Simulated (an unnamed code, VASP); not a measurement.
**One calculation of NaBe2Se2, two programs**

INCAR

```
SYSTEM = NaBe2Se2
PREC     = Accurate       ! precision mode
ENCUT    = 600            ! plane-wave cutoff, eV
EDIFF    = 1E-6           ! SCF threshold, eV
ISMEAR   = -1             ! smearing method
SIGMA    = 0.05           ! smearing width, eV
LREAL    = .FALSE.        ! projectors in reciprocal space
LASPH    = .TRUE.         ! aspherical terms in the spheres
NELM     = 60             ! most SCF steps
ALGO     = Normal         ! electronic algorithm
ISIF     = 3              ! what is computed and relaxed
LWAVE    = .FALSE.        ! write WAVECAR
LCHARG   = .FALSE.        ! write CHGCAR
GGA      = RE             ! functional
IBRION   = 2              ! ionic algorithm
NSW      = 60             ! ionic steps
EDIFFG   = -0.01          ! ionic threshold
```

File KPOINTS:

```
regular mesh
0
G
  6 6 3
  0 0 0
```

File POSCAR:

```
NaBe2Se2
1.0
    3.6722800000      0.0000000000      0.0000000000
   -1.8361400000      3.1802800000      0.0000000000
    0.0000000000      0.0000000000      8.0111600000
Na Be Se
1 2 2
Direct
    0.0000000000      0.0000000000      0.5000000000
    0.3333300000      0.6666700000      0.1463900000
    0.3333300000      0.6666700000      0.8536100000
    0.6666700000      0.3333300000      0.2285200000
    0.6666700000      0.3333300000      0.7714800000
```

Contents of input.yaml:

```yaml
crystal:
  lattice:
    - [3.67228, 0.0, 0.0]
    - [-1.83614, 3.18028, 0.0]
    - [0.0, 0.0, 8.01116]
  atoms:
    - { symbol: Na, position: [0.0, 0.0, 0.5] }
    - { symbol: Be, position: [0.33333, 0.66667, 0.14639] }
    - { symbol: Be, position: [0.33333, 0.66667, 0.85361] }
    - { symbol: Se, position: [0.66667, 0.33333, 0.22852] }
    - { symbol: Se, position: [0.66667, 0.33333, 0.77148] }
hamiltonian:
  xc: revpbe
  pseudopotentials: { kind: paw }
kpoints:
  mp_grid: { grid: [6, 6, 3] }
scf:
  occupations: { method: fermi_dirac, width: 0.05 }
output:
  forces: true
  stress: true
  eigenvalues: true
relax:
  f_tol: 0.01
  max_steps: 40
  cell: { stress_tol: 0.05 }
```

Alike in both runs: task relaxation of cell and atoms; functional revPBE; k mesh 6 × 6 × 3; occupations fermi-dirac, width 0.05 eV; no spin polarisation.

|  | VASP | unnamed code |
| --- | --- | --- |
| version | VASP 6.6.1 | unnamed code |
| potentials or method | VASP PAW PBE potentials, release 64 (Na_pv, Be, Se) | unnamed-code PAW |
| plane-wave cutoff (eV) | 600 | 420 |
| valence electrons in the cell | 23 | 45 |

The unnamed code gave:

| Quantity | Value |
| --- | --- |
| gap on the k mesh at the Fermi level, each at its own relaxed structure (eV) | none |
| relaxed volume (Å³/atom) | 19.27 |
| relaxed length of the cell vector where the two differ most in proportion (Å) | 3.702 |

Task: Estimate VASP's values.

Result: gap on the k mesh at the Fermi level, each at its own relaxed structure (eV): none; relaxed volume (Å³/atom): 19.30; relaxed length of the cell vector where the two differ most in proportion (Å): 3.704.

VASP's potentials were made for PBE, not for revPBE. A gap of «none» marks a metal or a gap that the smearing closes. VASP's potentials hold 23 valence electrons a cell and the unnamed code's 45, so a difference there can come from the potentials and not from the codes.

Noted on the unnamed code's run: the plane-wave basis is chosen anew once the cell has moved, so the energies of steps on either side of that aren't comparable.

Cost of the runs:

|  | VASP | unnamed code |
| --- | --- | --- |
| wall time | not given | 12 s |
| run on | 1 core | 2 threads |
| processor | Intel Xeon Platinum 8488C (Sapphire Rapids) | Arm Neoverse V1 |
| launch command | `mpirun -np 1 vasp_std > vasp.out` | `dft run input.yaml --threads 2 --pin off --max-ram 5632MiB --backend cpu --events-out ev --progress --plain --runs-dir out` |

Each run was timed once on a shared host, so it is rough. The unnamed code's time covers its whole relaxation, of 5 steps. The unnamed code was a development build. These times show the scale of the cost.
